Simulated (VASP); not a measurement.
Set up this calculation in VASP 6.6.1, as the native input.

```
Task                   : single point
Functional             : PBE
Potentials or basis    : VASP PAW PBE potentials, release 64 (Ti_sv, C)
Cutoff                 : 520 eV
k mesh                 : 6 × 6 × 4
Occupations            : gaussian, width 0.1 eV
Spin                   : no spin polarisation
Dipole correction      : no
Further INCAR settings : ALGO = Normal; EDIFF = 1e-06; NBANDS = 30
```

The structure of Ti3C2 lies in POSCAR:

```
Ti3C2
1.0
    4.6430365900      0.0000000000      0.0000000000
   -2.3215183000      4.0209876400      0.0000000000
    0.0000000000      0.0000000000      4.0841344800
Ti C
3 2
Direct
    0.8048949600      0.1951050400      0.5000000000
    0.8048949600      0.6097899200      0.5000000000
    0.3902100800      0.1951050400      0.5000000000
    0.3333333300      0.6666666700      0.0000000000
    0.3333333300      0.6666666700      0.5000000000
```

The cell was built from a structure type or drawn by symmetry, and may not be a known phase.

The input as run:

INCAR

```
SYSTEM = Ti3C2
  ALGO = Normal
  EDIFF = 1E-6
  ENCUT = 520
  GGA = PE
  ISIF = 2
  ISMEAR = 0
  LASPH = .TRUE.
  LCHARG = .TRUE.
  LELF = .TRUE.
  LREAL = .FALSE.
  LVHAR = .TRUE.
  LWAVE = .FALSE.
  NBANDS = 30
  NELM = 100
  PREC = Accurate
  SIGMA = 0.1
```

KPOINTS

```
k-points
0
G
  6 6 4
  0 0 0
```

Potentials or basis: VASP PAW PBE potentials, release 64 (Ti_sv, C).

Command:

```sh
$ cat potpaw_PBE.64/Ti_sv/POTCAR potpaw_PBE.64/C/POTCAR > POTCAR
$ mpirun -np 1 vasp_std > vasp.out
```

It gave:

```yaml
Pressure: 14.4 GPa
Largest_force: 12.248 eV/Å
Band_gap_on_the_k_mesh: zero (bands 22 and 23 overlap by 0.71 eV)
```

Caveat: the k points lie up to 0.38 Å⁻¹ apart, too coarse for converged energies and pressures of a metal; atoms lie so close that the PAW spheres overlap strongly, which falsifies energies and pressures; forces of over 1 eV/Å act on the atoms, so gaps and moduli don't describe the material at rest.

It took 2.3 min on 1 thread of Intel Xeon 8259CL, on a shared host, peak memory 0.2 GiB.
